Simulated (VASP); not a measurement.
## BAs (m.b): single point with PBEsol+D3(BJ)

The system is BAs (m.b), a slab with vacuum.

```xyz
2
Lattice="3.3500 0.0000 0.0000 -1.6750 2.9011 0.0000 0.0000 0.0000 21.6800" Properties=species:S:1:pos:R:3 pbc="T T T"
B     0.0000    1.9341   14.2899
As    0.0000    0.0000   14.2289
```

| Quantity | Value |
| --- | --- |
| Program | VASP 6.6.1 |
| Task | single point |
| Functional | PBEsol |
| Dispersion | D3(BJ) |
| Potentials or basis | VASP PAW PBE potentials, release 64 (B, As) |
| Cutoff | 420 eV |
| k mesh | 12 × 12 × 1 |
| Occupations | gaussian, width 0.04 eV |
| Spin | no spin polarisation |
| Dipole correction | yes |
| Further INCAR settings | ALGO = Normal; EDIFF = 1e-06; NBANDS = 11; NELMDL = -8 |

| Item | Value |
| --- | --- |
| Largest force | 0.077 eV/Å |
| Band gap on the k mesh | 0.73 eV, direct |
| Dispersion energy per atom | -0.092 eV |

Forces in eV/Å, atoms in the order of the input:
```
B    0.000  0.000 -0.077
As   0.000  0.000  0.077
```

Levels at points of the mesh, in eV from the valence-band top:
| k point | band 1 | band 2 | band 3 | band 4 | band 5 | band 6 | band 7 | band 8 |
| --- | --- | --- | --- | --- | --- | --- | --- | --- |
| (0.00, 0.00, 0.00) | -13.97 | -4.06 | -1.47 | -1.47 | 3.68 | 4.19 | 4.75 | 4.90 |
| (0.50, 0.00, 0.00) | -11.48 | -8.30 | -3.61 | -1.08 | 1.42 | 2.59 | 7.60 | 8.20 |

It took 50 s on 1 thread of Intel(R) Xeon(R) Platinum 8375C CPU @ 2.90GHz (Ice Lake), on a shared host, peak memory 0.28 GiB.

Caveat: the PAW data sets were made with another functional, which shifts forces and pressure a little.
